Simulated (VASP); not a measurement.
# PtS2 in VASP: single point with LDA

Aim: the single point of PtS2 with LDA.

Program: VASP 6.6.1. These are calculated values, not measurements. Logs are shortened: lines on timing, memory, paths and dates and some standing lists are left out, and cuts for length are marked.

### Step 1. The cell of the first run

The cell holds a sheet with vacuum, 3 atoms: a = 3.513 Å, b = 3.513 Å, c = 28.720 Å, α = 90.00°, β = 90.00°, γ = 120.00°.

### Step 2. Single point, LDA

Contents of INCAR:

```
SYSTEM = PtS2
PREC     = Accurate       ! precision mode
ENCUT    = 400            ! plane-wave cutoff, eV
EDIFF    = 1E-6           ! SCF threshold, eV
ISMEAR   = 0              ! smearing method
SIGMA    = 0.03           ! smearing width, eV
LREAL    = .False.        ! projectors in reciprocal space
LASPH    = .True.         ! aspherical terms in the spheres
NELM     = 120            ! most SCF steps
ALGO     = Normal         ! electronic algorithm
ISIF     = 2              ! what is computed and relaxed
LWAVE    = .False.        ! write WAVECAR
LCHARG   = .True.         ! write CHGCAR
LDIPOL   = .True.       
IDIPOL   = 3            
DIPOL    = 0.5 0.5 0.287
LELF     = .True.         ! ELF
LVHAR    = .True.       
LVACPOTAV= .True.       
NBANDS   = 18             ! bands
GGA_COMPAT= .False.      
NELMDL   = -8
```

Contents of KPOINTS:

```
Automatic mesh
0
Gamma
  12 12 1
  0 0 0
```

Contents of POSCAR:

```
PtS2
1.0
    3.5131120369      0.0000000000      0.0000000000
   -1.7565560184      3.0424442703      0.0000000000
    0.0000000000      0.0000000000     28.7200000024
S Pt
2 1
Direct
    0.3333333333      0.6666666667      0.2443480923
    0.6666666667      0.3333333333      0.3287716848
    0.0000000000      0.0000000000      0.2865598886
```

Potentials or basis: VASP PAW LDA potentials, release 64 (S, Pt).

Launch:

```sh
$ cat potpaw_LDA.64/S/POTCAR potpaw_LDA.64/Pt/POTCAR > POTCAR
$ mpirun -np 1 vasp_std > vasp.out
```

OUTCAR:

```text
SYSTEM = PtS2
   PREC = Accurate
   ENCUT = 400
   EDIFF = 1E-6
   ISMEAR = 0
   LREAL = .False.
   LASPH = .True.
   NELM = 120
   ISIF = 2
   NELMDL = -8

 ion  position               nearest neighbor table
   1  0.333  0.667  0.244-   3 2.36   3 2.36   3 2.36
   2  0.667  0.333  0.329-   3 2.36   3 2.36   3 2.36
   3  0.000  0.000  0.287-   2 2.36   2 2.36   2 2.36   1 2.36   1 2.36   1 2.36

  LATTYP: Found a hexagonal cell.
 ALAT       =     3.5131120369
 C/A-ratio  =     8.1750879849

  Lattice vectors:

 A1 = (   3.5131120369,   0.0000000000,   0.0000000000)
 A2 = (  -1.7565560184,   3.0424442703,   0.0000000000)
 A3 = (   0.0000000000,   0.0000000000,  28.7200000024)

Analysis of symmetry for initial positions (statically):
=====================================================================
 Subroutine PRICEL returns:
 Original cell was already a primitive cell.

 Routine SETGRP: Setting up the symmetry group for a
 hexagonal supercell.

 Subroutine GETGRP returns: Found 12 space group operations
 (whereof  6 operations were pure point group operations)
 out of a pool of 24 trial point group operations.

The static configuration has the point symmetry C_3v.
 The point group associated with its full space group is D_3d.

Analysis of symmetry for dynamics (positions and initial velocities):
=====================================================================
 Subroutine PRICEL returns:
 Original cell was already a primitive cell.

 Routine SETGRP: Setting up the symmetry group for a
 hexagonal supercell.

 Subroutine GETGRP returns: Found 12 space group operations
 (whereof  6 operations were pure point group operations)
 out of a pool of 24 trial point group operations.

The dynamic configuration has the point symmetry C_3v.
 The point group associated with its full space group is D_3d.

 Subroutine INISYM returns: Found 12 space group operations
 (whereof  6 operations are pure point group operations),
 and found     1 'primitive' translations

----------------------------------------------------------------------------------------

                                     Primitive cell

  volume of cell :     306.9722

  direct lattice vectors                    reciprocal lattice vectors
     3.513112037  0.000000000  0.000000000     0.284647910  0.164341548  0.000000000
    -1.756556018  3.042444270  0.000000000     0.000000000  0.328683095  0.000000000
     0.000000000  0.000000000 28.720000002     0.000000000  0.000000000  0.034818942

  length of vectors
     3.513112037  3.513112037 28.720000002     0.328683095  0.328683095  0.034818942

  position of ions in fractional coordinates (direct lattice)
     0.333333333  0.666666667  0.244348092
     0.666666667  0.333333333  0.328771685
     0.000000000  0.000000000  0.286559889

  ion indices of the primitive-cell ions
   primitive index   ion index
                 1           1
                 2           2
                 3           3

----------------------------------------------------------------------------------------

 KPOINTS: Automatic mesh

Automatic generation of k-mesh.
 Grid dimensions read from file:
 generate k-points for:   12   12    1

 Generating k-lattice:

  Cartesian coordinates                     Fractional coordinates (reciprocal lattice)
     0.023720659  0.013695129  0.000000000     0.083333333  0.000000000  0.000000000
     0.000000000  0.027390258  0.000000000     0.000000000  0.083333333  0.000000000
     0.000000000  0.000000000  0.034818942     0.000000000  0.000000000  1.000000000

  Length of vectors
     0.027390258  0.027390258  0.034818942

  Shift w.r.t. Gamma in fractional coordinates (k-lattice)
     0.000000000  0.000000000  0.000000000

 Subroutine IBZKPT returns following result:
 ===========================================

 Found     19 irreducible k-points:

 Following reciprocal coordinates:
            Coordinates               Weight
  0.000000  0.000000  0.000000      1.000000
  0.083333  0.000000  0.000000      6.000000
  0.166667  0.000000  0.000000      6.000000
  0.250000  0.000000  0.000000      6.000000
  0.333333  0.000000  0.000000      6.000000
  0.416667  0.000000  0.000000      6.000000
[... 11 lines left out ...]
  0.333333  0.250000  0.000000     12.000000
  0.333333  0.333333  0.000000      2.000000
   k-points           NKPTS =     19   k-points in BZ     NKDIM =     19   number of bands    NBANDS=     18
   number of dos      NEDOS =    301   number of ions     NIONS =      3
   total plane-waves  NPLWV = 110592
   dimension x,y,z NGX =    24 NGY =   24 NGZ =  192
   dimension x,y,z NGXF=    48 NGYF=   48 NGZF=  384
   ions per type =               2   1
   NGX,Y,Z   is equivalent  to a cutoff of  11.36, 11.36, 11.11 a.u.
   NGXF,Y,Z  is equivalent  to a cutoff of  22.71, 22.71, 22.23 a.u.
 SYSTEM =  PtS2
   PREC   = accura    normal or accurate (medium, high low for compatibility)
   ISTART =      0    job   : 0-new  1-cont  2-samecut
   ICHARG =      2    charge: 1-file 2-atom 10-const
   ISPIN  =      1    spin polarized calculation?
   LNONCOLLINEAR =      F non collinear calculations
   LSORBIT =      F    spin-orbit coupling
   LASPH  =      T    aspherical Exc in radial PAW
   ENCUT  =  400.0 eV  29.40 Ry    5.42 a.u.   5.73  5.73 46.84*2*pi/ulx,y,z
   NELM   =    120;   NELMIN=  2; NELMDL= -8     # of ELM steps
   EDIFF  = 0.1E-05   stopping-criterion for ELM
   LREAL  =      F    real-space projection
   EDIFFG = 0.1E-04   stopping-criterion for IOM
   NSW    =      0    number of steps for IOM
   IBRION =     -1    ionic relax: 0-MD 1-quasi-New 2-CG
   NFREE  =      0    steps in history (QN), initial steepest desc. (CG)
   ISIF   =      2    stress and relaxation
   ISYM   =      2    0-nonsym 1-usesym 2-fastsym
   POTIM  = 0.5000    time-step for ionic-motion
   TEBEG  =    0.0;   TEEND  =   0.0 temperature during run
   PSTRESS=    0.0 pullay stress
   NELECT =      22.0000    total number of electrons
   NUPDOWN=      -1.0000    fix difference up-down
   EMIN   =  10.00;   EMAX   =-10.00  energy-range for DOS
   EFERMI =   0.00;   METHOD = LEGACY
   ISMEAR =     0;   SIGMA  =   0.03  broadening in eV -4-tet -1-fermi 0-gaus
   EFERMI_NEDOS =   21; number of points for ismear=-14 and -15
   IALGO  =     38    algorithm
   IMIX   =      4    mixing-type and parameters
     AMIX     =   0.40;   BMIX     =  1.00
     AMIX_MAG =   1.60;   BMIX_MAG =  1.00
  volume/ion in A,a.u.               =     102.32       690.52
  Fermi-wavevector in a.u.,A,eV,Ry     =   0.680011  1.285035  6.291540  0.462415
  Thomas-Fermi vector in A             =   1.758377
   LORBIT       =      0    0 simple, 1 ext, 2 COOP (PROOUT), +10 PAW based schemes
   GGA     = CA    functional components
   LHFCALC =     F    Hartree Fock is set to
   AEXX    =    0.0000 exact exchange contribution
   IVDW    =     0    specifies the selected vdW correction
   LEPSILON=     F    determine dielectric tensor
   LRPA    =     F    only Hartree local field effects (RPA)
 non-spin polarized calculation
 Gauss-broadening in eV      SIGMA  =   0.03
  energy-cutoff  :      400.00
  volume of cell :      306.97
 maximum number of plane-waves:      5608
 NGX is ok and might be reduce to    24

 dipolmoment           0.000000      0.000000     -0.000000 electrons x Angstroem

 number of electron      21.9999997 magnetization

 dipolmoment           0.000000      0.000000      0.000000 electrons x Angstroem

 Free energy of the ion-electron system (eV)
  ---------------------------------------------------
  ext. energy  EPLUGINS =         0.00000000
  ---------------------------------------------------
  free energy    TOTEN  =       -17.98924624 eV

  energy without entropy =      -17.98924624  energy(sigma->0) =      -17.98924624

 E-fermi :  -4.1246     XC(G=0):  -2.3649

 val. band max:       -4.3200635196   @ k =   0.1667   0.1667   0.0000
 cond. band min:      -2.5466539597   @ k =   0.2500   0.0000   0.0000
 fundamental gap:      1.7734095599
 Fermi energy:        -4.1246465105

 k-point     1 :       0.0000    0.0000    0.0000
  band No.  band energies     occupation
      1     -18.6356      2.00000
      2     -16.1703      2.00000
      3     -10.2437      2.00000
      4     -10.2437      2.00000
      5      -9.8078      2.00000
      6      -7.4210      2.00000
[... 10 lines left out ...]
     17       2.1882      0.00000
     18       2.5751      0.00000

 k-point     2 :       0.0833    0.0000    0.0000
  band No.  band energies     occupation
      1     -18.5421      2.00000
      2     -16.1959      2.00000
      3     -10.2311      2.00000
      4     -10.1856      2.00000
      5      -9.7245      2.00000
      6      -7.5595      2.00000
[... 10 lines left out ...]
     17       2.3071      0.00000
     18       2.6981      0.00000

 k-point     3 :       0.1667    0.0000    0.0000
  band No.  band energies     occupation
      1     -18.2725      2.00000
      2     -16.2656      2.00000
      3     -10.1774      2.00000
      4     -10.0298      2.00000
      5      -9.4875      2.00000
      6      -8.0066      2.00000
[... 10 lines left out ...]
     17       2.6586      0.00000
     18       2.9605      0.00000

 k-point     4 :       0.2500    0.0000    0.0000
  band No.  band energies     occupation
      1     -17.8638      2.00000
      2     -16.3589      2.00000
      3     -10.0881      2.00000
      4      -9.8361      2.00000
      5      -9.2008      2.00000
      6      -8.6194      2.00000
[... 270 lines left out ...]
      4      -9.7766      2.00000
      5      -9.1381      2.00000
      6      -8.2440      2.00000
[... 10 lines left out ...]
     17       5.0393      0.00000
     18       5.2298      0.00000

 k-point    18 :       0.3333    0.2500    0.0000
  band No.  band energies     occupation
      1     -16.6332      2.00000
      2     -16.5299      2.00000
      3     -10.3403      2.00000
      4      -9.7969      2.00000
      5      -9.2792      2.00000
      6      -8.0328      2.00000
[... 10 lines left out ...]
     17       5.0537      0.00000
     18       5.4931      0.00000

 k-point    19 :       0.3333    0.3333    0.0000
  band No.  band energies     occupation
      1     -16.5435      2.00000
      2     -16.5435      2.00000
      3      -9.9686      2.00000
      4      -9.8165      2.00000
      5      -9.8165      2.00000
      6      -7.9360      2.00000
[... 10 lines left out ...]
     17       4.9887      0.00000
     18       5.1321      0.00000

------------------------ aborting loop because EDIFF is reached ----------------------------------------

  FORCE on cell =-STRESS in cart. coord.  units (eV):
  Direction    XX          YY          ZZ          XY          YZ          ZX
  --------------------------------------------------------------------------------------
  -------------------------------------------------------------------------------------
  Total       -0.0264984     -0.0264984     -0.0214307     -0.0000000      0.0000000     -0.0000000
  in kB       -0.1383028     -0.1383028     -0.1118533     -0.0000000      0.0000000     -0.0000000
  external PRESSURE =      -0.1294863 kB  Pullay stress =       0.0000000 kB

 VOLUME and BASIS-vectors are now :
 -----------------------------------------------------------------------------
  energy-cutoff  :      400.00
  volume of cell :      306.97
      direct lattice vectors                 reciprocal lattice vectors
     3.513112037  0.000000000  0.000000000     0.284647910  0.164341548  0.000000000
    -1.756556018  3.042444270  0.000000000     0.000000000  0.328683095  0.000000000
     0.000000000  0.000000000 28.720000002     0.000000000  0.000000000  0.034818942

 POSITION                                       TOTAL-FORCE (eV/Angst)
 -----------------------------------------------------------------------------------
     -0.00000      2.02830      7.01768        -0.000000      0.000000     -0.000907
      1.75656      1.01415      9.44232         0.000000     -0.000000      0.000907
      0.00000      0.00000      8.23000         0.000000     -0.000000     -0.000000
 -----------------------------------------------------------------------------------
    total drift:                               -0.000000      0.000000      0.000021

  FREE ENERGIE OF THE ION-ELECTRON SYSTEM (eV)
  ---------------------------------------------------
  free  energy   TOTEN  =       -17.9892462400 eV

  energy  without entropy=      -17.9892462400  energy(sigma->0) =      -17.98924624

 vacuum level on the upper side and lower side of the slab         2.204         2.204
```

Run time: 2.4 min. Hardware: 1 thread of Intel Xeon 8481C, shared host; peak memory 0.28 GiB.

Results:

```
Free energy            : -17.9892 eV
Band gap on the k mesh : 1.77 eV (least direct gap 1.94 eV)
```

Levels at points of the mesh, in eV from the valence-band top:
```tsv
k point	band 8	band 9	band 10	band 11	band 12	band 13	band 14	band 15
(0.00, 0.00, 0.00)	-0.80	-0.78	-0.27	-0.27	3.38	3.38	5.51	5.71
(0.50, 0.00, 0.00)	-2.26	-2.12	-1.77	-1.48	2.96	3.13	5.51	6.58
```

Caveat: spin-orbit coupling is left out, which moves the levels of the heavy elements.
